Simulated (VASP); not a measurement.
Si, 4 atoms in the cell. Symmetry: P6_3/mmc, No. 194, hexagonal system. Conventional cell: a = 4.138 Å, b = 4.138 Å, c = 6.849 Å, α = 90.00°, β = 90.00°, γ = 120.00°. Si (site symmetry 3m) has 4 Si at 2.54 to 2.56 Å within 3.4 Å. This isn't the form of Si at room conditions, which is diamond. This cell differs from its parent crystal: strain +0.080 along x and y, +0.080 along z.

```yaml
Program: VASP 6.6.1
Task: single point
Functional: r2SCAN
Potentials_or_basis: VASP PAW PBE potentials, release 64 (Si)
Cutoff: 520 eV
k_mesh: 12 × 12 × 4
Occupations: gaussian, width 0.05 eV
Spin: no spin polarisation
Dipole_correction: no
Further_INCAR_settings: ALGO = Normal; EDIFF = 1e-07; NBANDS = 16
```

Potentials or basis: VASP PAW PBE potentials, release 64 (Si).

Launch:

```bash
$ cat potpaw_PBE.64/Si/POTCAR > POTCAR
$ cp INCAR.step1 INCAR
$ mpirun -np 1 vasp_std > vasp.out
$ cp INCAR.step2 INCAR
$ mpirun -np 1 vasp_std > vasp.out
```

Hardware: 1 thread of Intel(R) Xeon(R) Platinum 8488C (Sapphire Rapids), with other jobs on the host.

How long does it take, and how much memory?

Wall time 2.9 min on 1 thread of Intel(R) Xeon(R) Platinum 8488C (Sapphire Rapids), on a shared host, peak memory 0.25 GiB. Counts: k points 57.
